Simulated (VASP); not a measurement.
A run of VASP 6.6.1 is set up as follows.

INCAR

```
ALGO = Normal ; EDIFF = 1E-6
ENCUT = 520 ; GGA = PE
ISIF = 2 ; ISMEAR = 0
ISPIN = 2 ; LASPH = True
LCHARG = False ; LORBIT = 11
LREAL = Auto ; LUSENCCL = False
LWAVE = False ; MAGMOM = 0.333 0.333 0 0.333 0 0 0 0 0 0 0 0 0 0 0 0 0 0 0 0 0 0 0
NBANDS = 122 ; NELM = 150
PREC = Accurate ; SIGMA = 0.01
```

The input KPOINTS:

```
k-points
0
Gamma
  2 2 2
```

File POSCAR:

```
Cd8I15
1.0
    8.6603167073      0.0000000000      0.0000000000
   -4.3301583536      7.5000542733      0.0000000000
    0.0000000000      0.0000000000     15.6170071575
Cd I
8 15
Direct
    0.1803126197      0.3606252393      0.4936594830
    0.1803126197      0.8196873803      0.4936594830
    0.6666666667      0.3333333333      0.5081077223
    0.6393747607      0.8196873803      0.4936594830
    0.3330858173      0.1665429087     -0.0007581963
    0.3333333333      0.6666666667     -0.0006807516
    0.8334570913      0.1665429087     -0.0007581963
    0.8334570913      0.6669141827     -0.0007581963
    0.0025949315      0.5012974658      0.6152950825
    0.4987025342     -0.0025949315      0.6152950825
    0.4987025342      0.5012974658      0.6152950825
    0.0000000000      0.0000000000      0.1095457635
    0.0001171302      0.5000585651      0.1094529401
    0.4999414349     -0.0001171302      0.1094529401
    0.4999414349      0.5000585651      0.1094529401
    0.3335966365      0.1667983182      0.3970301657
    0.3333333333      0.6666666667      0.3727958078
    0.8332016818      0.1667983182      0.3970301657
    0.8332016818      0.6664033635      0.3970301657
    0.1667233712      0.3334467423      0.8890335058
    0.1667233712      0.8332766288      0.8890335058
    0.6666666667      0.3333333333      0.8890637974
    0.6665532577      0.8332766288      0.8890335058
```

Potentials or basis: VASP PAW PBE potentials, release 64 (Cd, I).

Command:

```bash
$ cat potpaw_PBE.64/Cd/POTCAR potpaw_PBE.64/I/POTCAR > POTCAR
$ mpirun -np 1 vasp_std > vasp.out
```

Task: What does it give for the site moments?

Result: Cd +0.05, -0.00, +0.00 (each value once); I +0.01, +0.00 (each value once) μB.

Task: Predict the largest force.

Result: 0.036 eV/Å.

Task: Estimate the net moment.

Result: 0.46 μB per cell.

Task: Predict the pressure.

Result: 0.2 GPa.

Forces on the atoms (eV/Å):
```
Cd   0.000 -0.014 -0.001
Cd  -0.012  0.007 -0.001
Cd   0.000  0.000  0.009
Cd   0.012  0.007 -0.001
Cd   0.006  0.004  0.002
Cd   0.000  0.000  0.007
Cd  -0.006  0.004  0.002
Cd   0.000 -0.007  0.002
I   -0.004 -0.002  0.030
I    0.000  0.005  0.030
I    0.004 -0.002  0.030
I    0.000  0.000  0.012
I    0.003  0.002  0.015
I    0.000 -0.003  0.015
I   -0.003  0.002  0.015
I   -0.003 -0.002 -0.016
I    0.000  0.000 -0.036
I    0.003 -0.002 -0.016
I    0.000  0.004 -0.016
I    0.000 -0.002 -0.019
I   -0.002  0.001 -0.019
I    0.000  0.000 -0.022
I    0.002  0.001 -0.019
```

Caveat: the k points lie up to 0.42 Å⁻¹ apart; the cell differs from its parent crystal (atoms taken out, then relaxed in part).

Run time: the PBE single point behind this (23 atoms in its input) needed 4.3 min of wall time on one NVIDIA H100 GPU, with one MPI rank of AMD EPYC 7R13 (Zen 3). The host and GPU were shared, so the time is rough.
